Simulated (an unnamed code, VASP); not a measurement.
One calculation of TiAl, two programs

```
Ti Al
1.0
     2.76902    0.00000    0.00000
     0.00000    2.76902    0.00000
     0.00000    0.00000    3.99771
Ti Al
1 1
Cartesian
  1.3845 1.3845 1.9989
  0.0000 0.0000 0.0000
```

Alike in both runs: functional LDA; k mesh 12 × 12 × 10; occupations fermi-dirac, width 0.15 eV; no spin polarisation.

The unnamed code relaxed the structure, and its values are those at the end. VASP's run is a single point on that final structure, the one shown.

|  | VASP | unnamed code |
| --- | --- | --- |
| version | VASP 6.6.1 | unnamed code |
| potentials or method | VASP PAW LDA potentials, release 64 (Ti_sv, Al) | scalar-relativistic, plane waves, PAW |
| plane-wave cutoff (eV) | 520 | 420 |
| valence electrons in the cell | 15 | 15 |

The unnamed code gave:

```
gap on the k mesh at the Fermi level (eV) : none
pressure (GPa)                            : 0.0
```

What did VASP give for the same quantities?

gap on the k mesh at the Fermi level (eV): none; pressure (GPa): 0.2.

The unnamed code warns that its potentials were made for another functional, while VASP's fit it. LDA's correlation is that of Perdew and Zunger in VASP and of Perdew and Wang (1992) in the unnamed code. A gap of «none» marks a metal or a gap that the smearing closes.

How long it took:

- unnamed code: 2.6 s of wall time on 4 threads of an Intel Xeon 6975P-C (Granite Rapids), started by `dft run input.yaml --threads 4 --pin off --max-ram 10240MiB --backend cpu --events-out ev --progress --plain --runs-dir out`.

Each run was timed once on a host shared with other jobs, which can slow it. The unnamed code's time covers its whole relaxation, of 4 steps. The unnamed code was a development build. These times show the scale of the cost.
